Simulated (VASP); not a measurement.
A run of VASP 6.6.1 is set up as follows.

File INCAR:

```
PREC     = Accurate       # precision mode
ENCUT    = 520            # plane-wave cutoff, eV
EDIFF    = 1E-6           # SCF threshold, eV
ISMEAR   = 0              # smearing method
SIGMA    = 0.05           # smearing width, eV
LREAL    = Auto         
LASPH    = T              # aspherical terms in the spheres
NELM     = 60             # most SCF steps
ALGO     = Fast           # electronic algorithm
ISIF     = 2              # what is computed and relaxed
LWAVE    = F              # write WAVECAR
LCHARG   = F              # write CHGCAR
LDIPOL   = T            
IDIPOL   = 3            
DIPOL    = 0.5 0.5 0.500
GGA      = PS             # functional
NBANDS   = 122            # bands
```

KPOINTS

```
Automatic mesh
0
Gamma
  8 2 1
```

The input POSCAR:

```
WS2
1.0
    3.1461313781      0.0000000000      0.0000000000
    0.0000000000     12.6917314098      0.0000000000
    0.0000000000      0.0000000000     24.0820989904
W S
8 16
Direct
    0.0000000000      0.7500000000      0.3114346471
    0.5000000000      0.2500000000      0.3491477177
    0.5000000000      0.7500000000      0.4245738588
    0.0000000000      0.2500000000      0.4622869294
    0.0000000000      0.7500000000      0.5377130706
    0.5000000000      0.2500000000      0.5754261412
    0.5000000000      0.7500000000      0.6508522823
    0.0000000000      0.2500000000      0.6885653529
    0.0000000000      0.3735108830      0.3114346471
    0.0000000000      0.1264891170      0.3114346471
    0.5000000000      0.8735108830      0.3491477177
    0.5000000000      0.6264891170      0.3491477177
    0.5000000000      0.3735108830      0.4245738588
    0.5000000000      0.1264891170      0.4245738588
    0.0000000000      0.8735108830      0.4622869294
    0.0000000000      0.6264891170      0.4622869294
    0.0000000000      0.3735108830      0.5377130706
    0.0000000000      0.1264891170      0.5377130706
    0.5000000000      0.8735108830      0.5754261412
    0.5000000000      0.6264891170      0.5754261412
    0.5000000000      0.3735108830      0.6508522823
    0.5000000000      0.1264891170      0.6508522823
    0.0000000000      0.8735108830      0.6885653529
    0.0000000000      0.6264891170      0.6885653529
```

Potentials or basis: VASP PAW PBE potentials, release 64 (W_sv, S).

Launch:

```console
$ cat potpaw_PBE.64/W_sv/POTCAR potpaw_PBE.64/S/POTCAR > POTCAR
$ mpirun -np 1 vasp_std > vasp.out
```

Q: What does it give for the largest force?

A: 2.020 eV/Å.

Q: Estimate the band gap on the k mesh.

A: Zero (bands 104 and 105 overlap by 0.01 eV).

Forces in eV/Å, atoms in the order of the input:
```
W    0.000  0.000  2.020
W    0.000  0.000 -0.178
W    0.000  0.000  0.074
W    0.000  0.000  0.189
W    0.000  0.000 -0.189
W    0.000  0.000 -0.074
W    0.000  0.000  0.178
W    0.000  0.000 -2.020
S    0.000 -0.595  0.029
S    0.000  0.595  0.029
S    0.000 -0.193 -1.093
S    0.000  0.193 -1.093
S    0.000 -0.068 -0.038
S    0.000  0.068 -0.038
S    0.000 -0.024  0.002
S    0.000  0.024  0.002
S    0.000 -0.024 -0.002
S    0.000  0.024 -0.002
S    0.000 -0.068  0.038
S    0.000  0.068  0.038
S    0.000 -0.193  1.093
S    0.000  0.193  1.093
S    0.000 -0.595 -0.029
S    0.000  0.595 -0.029
```

Caveat: the PAW data sets were made with another functional, which shifts forces and pressure a little; spin-orbit coupling is left out, which moves the levels of the heavy elements.

The PBEsol single point behind this (24 atoms in its input) took 78 min on one MPI rank of virtual AMD Turin. The host was shared, so the time is rough.
